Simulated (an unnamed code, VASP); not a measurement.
# AgBr in VASP and in the unnamed code

INCAR

```
SYSTEM = AgBr
PREC = Accurate
ENCUT = 500
EDIFF = 1E-6
ISMEAR = 0
SIGMA = 0.1
LREAL = .False.
LASPH = .True.
NELM = 120
ALGO = Normal
ISIF = 2
LWAVE = .False.
LCHARG = .False.
GGA = PE
NBANDS = 16
GGA_COMPAT = .False.
```

The input KPOINTS:

```
regular mesh
0
Gamma
  8 8 8
  0 0 0
```

Contents of POSCAR:

```
AgBr
1.0
    4.0590050600      0.0000000000      0.0000000000
    2.0295025300      3.5152014960      0.0000000000
    2.0295025300      1.1717338320      3.3141637535
Ag Br
1 1
Direct
    0.0000000000      0.0000000000      0.0000000000
    0.5000000000      0.5000000000      0.5000000000
```

input.yaml

```yaml
crystal:
  lattice:
    - [4.05900506, 0.0, 0.0]
    - [2.02950253, 3.515201496, 0.0]
    - [2.02950253, 1.171733832, 3.3141637535]
  atoms:
    - { symbol: Ag, position: [0.0, 0.0, 0.0] }
    - { symbol: Br, position: [0.5, 0.5, 0.5] }
hamiltonian:
  xc: pbe
  pseudopotentials: { kind: paw }
kpoints:
  mp_grid: { grid: [8, 8, 8] }
scf:
  occupations: { method: gaussian, width: 0.1 }
output:
  forces: true
  stress: true
  eigenvalues: true
```

Alike in both runs: task single point; functional PBE; k mesh 8 × 8 × 8; occupations gaussian, width 0.1 eV; no spin polarisation.

|  | VASP | unnamed code |
| --- | --- | --- |
| version | VASP 6.6.1 | unnamed code |
| potentials or method | VASP PAW PBE potentials, release 64 (Ag, Br) | unnamed-code PAW |
| plane-wave cutoff (eV) | 500 | 420 |
| valence electrons in the cell | 18 | 26 |

|  | VASP | unnamed code | unnamed code less VASP |
| --- | --- | --- | --- |
| gap on the k mesh at the Fermi level (eV) | 0.67 | 0.67 | +0.001 |
| least direct gap on the mesh (eV) | 2.61 | 2.61 | +0.001 |
| pressure (GPa) | 2.3 | 2.3 | +0.04 |

The functional is the same, so the differences come from potentials, cutoffs and numerics. VASP's potentials hold 18 valence electrons a cell and the unnamed code's 26, so a difference there can come from the potentials and not from the codes.

Cost of the runs:

- unnamed code: 1.4 s of wall time on 1 thread of an Intel Xeon at 2.3 GHz, started by `dft run input.yaml --threads 1 --pin off --max-ram 3584MiB --backend cpu --events-out ev --progress --plain --runs-dir out`.

Each run was timed once on a host shared with other jobs, which can slow it. A run may also have computed things that aren't shown. The unnamed code was a development build.
